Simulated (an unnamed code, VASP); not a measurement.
## CdO: VASP beside the unnamed code

Contents of INCAR:

```
SYSTEM = CdO
PREC = Accurate ; ENCUT = 700
EDIFF = 1E-6 ; ISMEAR = 0
SIGMA = 0.1 ; LREAL = .False.
LASPH = .True. ; NELM = 120
ALGO = Normal ; ISIF = 2
LWAVE = .False. ; LCHARG = .False.
GGA = PE ; NBANDS = 20
GGA_COMPAT = .False.
```

The input KPOINTS:

```
Automatic mesh
0
Gamma
  16 16 16
  0 0 0
```

Contents of POSCAR:

```
CdO
1.0
    0.0000000000      2.2548580005      2.2548580005
    2.2548580005      0.0000000000      2.2548580005
    2.2548580005      2.2548580005      0.0000000000
Cd O
1 1
Direct
    0.0000000000      0.0000000000      0.0000000000
    0.5000000000      0.5000000000      0.5000000000
```

Input for the unnamed code:

```yaml
crystal:
  lattice:
    - [0.0, 2.2548580005, 2.2548580005]
    - [2.2548580005, 0.0, 2.2548580005]
    - [2.2548580005, 2.2548580005, 0.0]
  atoms:
    - { symbol: Cd, position: [0.0, 0.0, 0.0] }
    - { symbol: O, position: [0.5, 0.5, 0.5] }
basis:
  ecutwfc: 420
kpoints:
  mp_grid: { grid: [16, 16, 16] }
hamiltonian:
  xc: pbe
scf:
  occupations: { method: gaussian, width: 0.1 }
output:
  forces: true
  stress: true
  eigenvalues: true
```

Alike in both runs: task single point; functional PBE; k mesh 16 × 16 × 16; occupations gaussian, width 0.1 eV; no spin polarisation.

|  | VASP | unnamed code |
| --- | --- | --- |
| version | VASP 6.6.1 | unnamed code |
| potentials or method | VASP PAW PBE potentials, release 64 (Cd_sv_GW, O) | scalar-relativistic, plane waves, PAW |
| plane-wave cutoff (eV) | 700 | 420 |
| valence electrons in the cell | 26 | 26 |

|  | VASP | unnamed code | unnamed code less VASP |
| --- | --- | --- | --- |
| gap on the k mesh at the Fermi level (eV) | none | none | - |
| pressure (GPa) | 31.1 | 31.3 | +0.14 |

A gap of «none» marks a metal or a gap that the smearing closes. Both programs put the cell under a high pressure, so it lies far from rest at this level. With one functional, cell and mesh, what is left measures potentials, basis and numerics.

Run times:

|  | VASP | unnamed code |
| --- | --- | --- |
| wall time | not given | 8.4 s |
| run on | 1 core | 1 thread |
| processor | Intel Xeon Platinum 8259CL (Skylake/Cascade Lake) | not recorded |
| launch command | `mpirun -np 1 vasp_std > vasp.out` | `dft run input.yaml --threads 1 --pin off --max-ram 1331MiB --backend cpu --events-out ev --progress --plain --runs-dir out` |

Each time is that of a single run on a host shared with other jobs, which can slow it. A run may also have computed things that aren't shown. The unnamed code was a development build.
